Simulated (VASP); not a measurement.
A run of VASP 6.6.1:

File INCAR:

```
  PREC = Accurate
  ENCUT = 500
  EDIFF = 1E-6
  ISMEAR = 0
  SIGMA = 0.1
  LREAL = F
  LASPH = T
  NELM = 120
  ALGO = Normal
  ISIF = 2
  LWAVE = F
  LCHARG = F
  GGA = CA
  NBANDS = 13
  GGA_COMPAT = F
```

File KPOINTS:

```
Automatic mesh
0
Gamma
  14 14 14
```

File POSCAR:

```
W
1.0
   -1.5678029863      1.5678029863      1.5678029863
    1.5678029863     -1.5678029863      1.5678029863
    1.5678029863      1.5678029863     -1.5678029863
W
1
Direct
    0.0000000000      0.0000000000      0.0000000000
```

Potentials or basis: VASP PAW LDA potentials, release 64 (W_sv).

The run is started by

```bash
$ cat potpaw_LDA.64/W_sv/POTCAR > POTCAR
$ mpirun -np 1 vasp_std > vasp.out
```

Hardware: 1 thread of Intel Xeon 8481C (shared host).

Question: Estimate the wall time of this run.

Answer: It took 10 s on 1 thread of Intel Xeon 8481C (shared host), peak memory 0.13 GiB. Counts: scf iterations 11, k points 104.
